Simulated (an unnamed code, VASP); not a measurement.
## Cd in VASP and in the unnamed code

Contents of INCAR:

```
SYSTEM = Cd
PREC     = Accurate       ! precision mode
ENCUT    = 520            ! plane-wave cutoff, eV
EDIFF    = 1E-6           ! SCF threshold, eV
ISMEAR   = -1             ! smearing method
SIGMA    = 0.1            ! smearing width, eV
LREAL    = .False.        ! projectors in reciprocal space
LASPH    = .True.         ! aspherical terms in the spheres
NELM     = 100            ! most SCF steps
ALGO     = Normal         ! electronic algorithm
ISIF     = 2              ! what is computed and relaxed
LWAVE    = .False.        ! write WAVECAR
LCHARG   = .False.        ! write CHGCAR
GGA      = RE             ! functional
NBANDS   = 19             ! bands
```

Contents of KPOINTS:

```
Automatic mesh
0
Gamma
  19 19 9
  0 0 0
```

The input POSCAR:

```
Cd
1.0
    2.9579399509      0.0000000000      0.0000000000
   -1.4789699754      2.5616511404      0.0000000000
    0.0000000000      0.0000000000      5.8566985405
Cd
2
Direct
    0.3333333333      0.6666666667      0.2500000000
    0.6666666667      0.3333333333      0.7500000000
```

Input for the unnamed code:

```yaml
crystal:
  lattice:
    - [2.9579399509, 0.0, 0.0]
    - [-1.4789699754, 2.5616511404, 0.0]
    - [0.0, 0.0, 5.8566985405]
  atoms:
    - { symbol: Cd, position: [0.3333333333, 0.6666666667, 0.25] }
    - { symbol: Cd, position: [0.6666666667, 0.3333333333, 0.75] }
hamiltonian:
  xc: revpbe
  pseudopotentials:
    kind: paw
    paw:
      Cd: "pseudopotentials/Cd.paw"
basis:
  ecutwfc: 420
  fft_grid_basis: typed
kpoints:
  mp_grid: { grid: [19, 19, 9], shift: [0, 0, 0] }
magnetization:
  spin_polarized: false
scf:
  occupations: { method: fermi_dirac, width: 0.1 }
output:
  stress: true
```

Alike in both runs: task single point; functional revPBE; k mesh 19 × 19 × 9; occupations fermi-dirac, width 0.1 eV; no spin polarisation.

|  | VASP | unnamed code |
| --- | --- | --- |
| version | VASP 6.6.1 | unnamed code |
| potentials or method | VASP PAW PBE potentials, release 64 (Cd) | plane waves (420 eV) with PAW, scalar-relativistic |
| plane-wave cutoff (eV) | 520 | 420 |
| valence electrons in the cell | 24 | 40 |

|  | VASP | unnamed code | unnamed code less VASP |
| --- | --- | --- | --- |
| pressure (GPa) | 4.4 | 4.1 | -0.33 |
| traceless stress, the component that is largest in VASP (GPa) | -2.12 | -1.95 | +0.167 |

VASP's potentials were made for PBE, not for revPBE. The functional is the same, so the differences come from potentials, cutoffs and numerics. VASP's potentials hold 24 valence electrons a cell and the unnamed code's 40, so a difference there can come from the potentials and not from the codes.
